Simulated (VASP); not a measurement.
# Cu (Fm-3m) in VASP: notebook

Cu is run at these levels: PBE; tasks: electric field gradients.

Everything below comes from runs of VASP 6.6.1. Logs are shortened: lines on timing, memory, paths and dates and some standing lists are left out, and cuts for length are marked.

### 1 The cell of the first run

The structure is cubic, space group Fm-3m (No. 225). The conventional cell has a = 3.654 Å, b = 3.654 Å, c = 3.654 Å, α = 90.00°, β = 90.00°, γ = 90.00°. Within 3.4 Å of Cu (site symmetry m-3m) lie 12 Cu at 2.58 Å.

### 2 Electric field gradients, PBE (12.19 Å³/atom)

File INCAR:

```
ALGO = Normal
EDIFF = 1E-8
ENCUT = 520
GGA = PE
ISIF = 2
ISMEAR = -1
LASPH = True
LCHARG = False
LEFG = True
LREAL = False
LWAVE = False
NBANDS = 12
NELM = 80
PREC = Accurate
SIGMA = 0.03
```

File KPOINTS:

```
k-points
0
Gamma
  20 20 20
```

File POSCAR:

```
Cu
1.0
    0.0000000000      1.8269037719      1.8269037719
    1.8269037719      0.0000000000      1.8269037719
    1.8269037719      1.8269037719      0.0000000000
Cu
1
Direct
    0.0000000000      0.0000000000      0.0000000000
```

Potentials or basis: VASP PAW PBE potentials, release 64 (Cu).

On the command line:

```sh
> cat potpaw_PBE.64/Cu/POTCAR > POTCAR
> mpirun -np 1 vasp_std > vasp.out
```

OUTCAR:

```text
EDIFF = 1E-8
   ENCUT = 520
   GGA = PE
   ISIF = 2
   ISMEAR = -1
   LASPH = True
   LREAL = False
   NELM = 80
   PREC = Accurate

 ion  position               nearest neighbor table
   1  0.000  0.000  0.000-

  LATTYP: Found a face centered cubic cell.
 ALAT       =     3.6538075438

  Lattice vectors:

 A1 = (   0.0000000000,   1.8269037719,   1.8269037719)
 A2 = (   1.8269037719,   0.0000000000,   1.8269037719)
 A3 = (   1.8269037719,   1.8269037719,   0.0000000000)

Analysis of symmetry for initial positions (statically):
=====================================================================
 Subroutine PRICEL returns:
 Original cell was already a primitive cell.

 Routine SETGRP: Setting up the symmetry group for a
 face centered cubic supercell.

 Subroutine GETGRP returns: Found 48 space group operations
 (whereof 48 operations were pure point group operations)
 out of a pool of 48 trial point group operations.

The static configuration has the point symmetry O_h .

Analysis of symmetry for dynamics (positions and initial velocities):
=====================================================================
 Subroutine PRICEL returns:
 Original cell was already a primitive cell.

 Routine SETGRP: Setting up the symmetry group for a
 face centered cubic supercell.

 Subroutine GETGRP returns: Found 48 space group operations
 (whereof 48 operations were pure point group operations)
 out of a pool of 48 trial point group operations.

The dynamic configuration has the point symmetry O_h .

 Subroutine INISYM returns: Found 48 space group operations
 (whereof 48 operations are pure point group operations),
 and found     1 'primitive' translations

----------------------------------------------------------------------------------------

                                     Primitive cell

  volume of cell :      12.1949

  direct lattice vectors                    reciprocal lattice vectors
     0.000000000  1.826903772  1.826903772    -0.273687103  0.273687103  0.273687103
     1.826903772  0.000000000  1.826903772     0.273687103 -0.273687103  0.273687103
     1.826903772  1.826903772  0.000000000     0.273687103  0.273687103 -0.273687103

  length of vectors
     2.583632091  2.583632091  2.583632091     0.474039967  0.474039967  0.474039967

  position of ions in fractional coordinates (direct lattice)
     0.000000000  0.000000000  0.000000000

  ion indices of the primitive-cell ions
   primitive index   ion index
                 1           1

----------------------------------------------------------------------------------------

 KPOINTS: k-points

Automatic generation of k-mesh.
 Grid dimensions read from file:
 generate k-points for:   20   20   20

 Generating k-lattice:

  Cartesian coordinates                     Fractional coordinates (reciprocal lattice)
    -0.013684355  0.013684355  0.013684355     0.050000000  0.000000000  0.000000000
     0.013684355 -0.013684355  0.013684355     0.000000000  0.050000000  0.000000000
     0.013684355  0.013684355 -0.013684355     0.000000000  0.000000000  0.050000000

  Length of vectors
     0.023701998  0.023701998  0.023701998

  Shift w.r.t. Gamma in fractional coordinates (k-lattice)
     0.000000000  0.000000000  0.000000000

 Subroutine IBZKPT returns following result:
 ===========================================

 Found    256 irreducible k-points:

 Following reciprocal coordinates:
            Coordinates               Weight
  0.000000  0.000000  0.000000      1.000000
  0.050000  0.000000  0.000000      8.000000
  0.100000  0.000000  0.000000      8.000000
  0.150000  0.000000  0.000000      8.000000
  0.200000  0.000000  0.000000      8.000000
  0.250000  0.000000  0.000000      8.000000
[... 16 lines left out ...]
 -0.400000  0.050000  0.000000     24.000000
 -0.350000  0.050000  0.000000     24.000000
 [... further k-points ...]
   k-points           NKPTS =    256   k-points in BZ     NKDIM =    256   number of bands    NBANDS=     12
   number of dos      NEDOS =    301   number of ions     NIONS =      1
   total plane-waves  NPLWV =   8000
   dimension x,y,z NGX =    20 NGY =   20 NGZ =   20
   dimension x,y,z NGXF=    40 NGYF=   40 NGZF=   40
   ions per type =               1
   NGX,Y,Z   is equivalent  to a cutoff of  12.87, 12.87, 12.87 a.u.
   NGXF,Y,Z  is equivalent  to a cutoff of  25.74, 25.74, 25.74 a.u.
 SYSTEM =  unknown system
   PREC   = accura    normal or accurate (medium, high low for compatibility)
   ISTART =      0    job   : 0-new  1-cont  2-samecut
   ICHARG =      2    charge: 1-file 2-atom 10-const
   ISPIN  =      1    spin polarized calculation?
   LNONCOLLINEAR =      F non collinear calculations
   LSORBIT =      F    spin-orbit coupling
   LASPH  =      T    aspherical Exc in radial PAW
   ENCUT  =  520.0 eV  38.22 Ry    6.18 a.u.   4.80  4.80  4.80*2*pi/ulx,y,z
   NELM   =     80;   NELMIN=  2; NELMDL= -5     # of ELM steps
   EDIFF  = 0.1E-07   stopping-criterion for ELM
   LREAL  =      F    real-space projection
   EDIFFG = 0.1E-06   stopping-criterion for IOM
   NSW    =      0    number of steps for IOM
   IBRION =     -1    ionic relax: 0-MD 1-quasi-New 2-CG
   NFREE  =      0    steps in history (QN), initial steepest desc. (CG)
   ISIF   =      2    stress and relaxation
   ISYM   =      2    0-nonsym 1-usesym 2-fastsym
   POTIM  = 0.5000    time-step for ionic-motion
   TEBEG  =    0.0;   TEEND  =   0.0 temperature during run
   PSTRESS=    0.0 pullay stress
   NELECT =      11.0000    total number of electrons
   NUPDOWN=      -1.0000    fix difference up-down
   EMIN   =  10.00;   EMAX   =-10.00  energy-range for DOS
   EFERMI =   0.00;   METHOD = LEGACY
   ISMEAR =    -1;   SIGMA  =   0.03  broadening in eV -4-tet -1-fermi 0-gaus
   EFERMI_NEDOS =   21; number of points for ismear=-14 and -15
   IALGO  =     38    algorithm
   IMIX   =      4    mixing-type and parameters
     AMIX     =   0.40;   BMIX     =  1.00
     AMIX_MAG =   1.60;   BMIX_MAG =  1.00
  volume/ion in A,a.u.               =      12.19        82.30
  Fermi-wavevector in a.u.,A,eV,Ry     =   1.581782  2.989135 34.042258  2.502035
  Thomas-Fermi vector in A             =   2.681805
   LORBIT       =      0    0 simple, 1 ext, 2 COOP (PROOUT), +10 PAW based schemes
   GGA     = PE    functional components
   LHFCALC =     F    Hartree Fock is set to
   AEXX    =    0.0000 exact exchange contribution
   IVDW    =     0    specifies the selected vdW correction
   LEPSILON=     F    determine dielectric tensor
   LRPA    =     F    only Hartree local field effects (RPA)
 non-spin polarized calculation
  energy-cutoff  :      520.00
  volume of cell :       12.19
 maximum number of plane-waves:       342
   NGX =  9   NGY =  9   NGZ =  9

 number of electron      10.9999991 magnetization

 Free energy of the ion-electron system (eV)
  ---------------------------------------------------
  ext. energy  EPLUGINS =         0.00000000
  ---------------------------------------------------
  free energy    TOTEN  =        -3.72805009 eV

  energy without entropy =       -3.72725762  energy(sigma->0) =       -3.72765385

 E-fermi :   7.1644     XC(G=0): -12.5407

 val. band max:        7.1426107828   @ k =  -0.4500   0.1000   0.0500
 cond. band min:       7.2062960365   @ k =   0.5000   0.3500   0.1500
 fundamental gap:      0.0636852537
 Fermi energy:         7.1643682683

 k-point     1 :       0.0000    0.0000    0.0000
  band No.  band energies     occupation
      1      -1.9148      2.00000
      2       4.2663      2.00000
      3       4.2663      2.00000
      4       4.2663      2.00000
      5       5.0484      2.00000
      6       5.0484      2.00000
      7      29.5320      0.00000
      8      31.9292      0.00000
      9      31.9293      0.00000
     10      31.9293      0.00000
     11      34.4002      0.00000
     12      34.4002      0.00000

 k-point     2 :       0.0500    0.0000    0.0000
  band No.  band energies     occupation
      1      -1.8257      2.00000
      2       4.2479      2.00000
      3       4.2830      2.00000
      4       4.2830      2.00000
      5       5.0418      2.00000
      6       5.0418      2.00000
      7      29.0010      0.00000
      8      30.7558      0.00000
      9      31.6260      0.00000
     10      31.6260      0.00000
     11      34.8335      0.00000
     12      34.8335      0.00000
[... 316 lines left out ...]
 k-point    24 :      -0.3500    0.0500    0.0000
  band No.  band energies     occupation
      1       1.8343      2.00000
      2       4.2922      2.00000
      3       4.3300      2.00000
      4       4.4704      2.00000
      5       5.3495      2.00000
      6       5.6219      2.00000
      7      14.2900      0.00000
      8      26.6194      0.00000
      9      29.0321      0.00000
     10      29.8296      0.00000
     11      32.2060      0.00000
     12      33.8941      0.00000

 [... further k-points ...]

------------------------ aborting loop because EDIFF is reached ----------------------------------------

  FORCE on cell =-STRESS in cart. coord.  units (eV):
  Direction    XX          YY          ZZ          XY          YZ          ZX
  --------------------------------------------------------------------------------------
  -------------------------------------------------------------------------------------
  Total       -0.1617157     -0.1617157     -0.1617157      0.0000000      0.0000000     -0.0000000
  in kB      -21.2464262    -21.2464262    -21.2464262      0.0000000      0.0000000     -0.0000000
  external PRESSURE =     -21.2464262 kB  Pullay stress =       0.0000000 kB

 VOLUME and BASIS-vectors are now :
 -----------------------------------------------------------------------------
  energy-cutoff  :      520.00
  volume of cell :       12.19
      direct lattice vectors                 reciprocal lattice vectors
     0.000000000  1.826903772  1.826903772    -0.273687103  0.273687103  0.273687103
     1.826903772  0.000000000  1.826903772     0.273687103 -0.273687103  0.273687103
     1.826903772  1.826903772  0.000000000     0.273687103  0.273687103 -0.273687103

 POSITION                                       TOTAL-FORCE (eV/Angst)
 -----------------------------------------------------------------------------------
      0.00000      0.00000      0.00000         0.000000     -0.000000      0.000000
 -----------------------------------------------------------------------------------
    total drift:                                0.000000      0.000000      0.000000

  FREE ENERGIE OF THE ION-ELECTRON SYSTEM (eV)
  ---------------------------------------------------
  free  energy   TOTEN  =        -3.7280500861 eV

  energy  without entropy=       -3.7272576202  energy(sigma->0) =       -3.72765385

 Electric field gradients (V/A^2)
---------------------------------------------------------------------
 ion       V_xx      V_yy      V_zz      V_xy      V_xz      V_yz
---------------------------------------------------------------------
   1      -0.000     0.000     0.000     0.002     0.002     0.002
---------------------------------------------------------------------

 Electric field gradients after diagonalization (V/A^2)
 (convention: |V_zz| > |V_xx| > |V_yy|)
----------------------------------------------------------------------
 ion       V_xx      V_yy      V_zz     asymmetry (V_yy - V_xx)/ V_zz
----------------------------------------------------------------------
   1      -0.002    -0.002     0.005       0.000
----------------------------------------------------------------------

           NMR quadrupolar parameters

 Cq : quadrupolar parameter    Cq=e*Q*V_zz/h
 eta: asymmetry parameters     (V_yy - V_xx)/ V_zz
 Q  : nuclear electric quadrupole moment in mb (millibarn)
----------------------------------------------------------------------
 ion       Cq(MHz)       eta       Q (mb)
----------------------------------------------------------------------
   1       0.000       0.000       1.000
----------------------------------------------------------------------
```

Run time: 50 s. Hardware: 1 thread of Intel Xeon 8259CL, shared host; peak memory 0.15 GiB.

Results:

| Quantity | Value |
| --- | --- |
| Free energy | -3.7281 eV |
| Pressure | -2.1 GPa |
| Band gap on the k mesh | zero (an odd number of electrons rules out a gap without spin polarisation) |
| Largest electric field gradient by atom | zero within the noise of the run |

Levels at points of the mesh, in eV from the Fermi level:
```csv
k point,band 2,band 3,band 4,band 5,band 6,band 7,band 8,band 9,band 10,band 11
"(0.00, 0.00, 0.00)",-2.90,-2.90,-2.90,-2.12,-2.12,22.37,24.76,24.76,24.76,27.24
"(0.50, 0.00, 0.00)",-2.93,-2.93,-1.57,-1.57,-0.88,3.63,20.88,21.61,21.61,24.65
"(0.50, 0.50, 0.00)",-4.22,-1.59,-1.44,-1.44,1.55,6.92,12.87,12.87,17.28,19.77
```

[end of part 1 of 2]
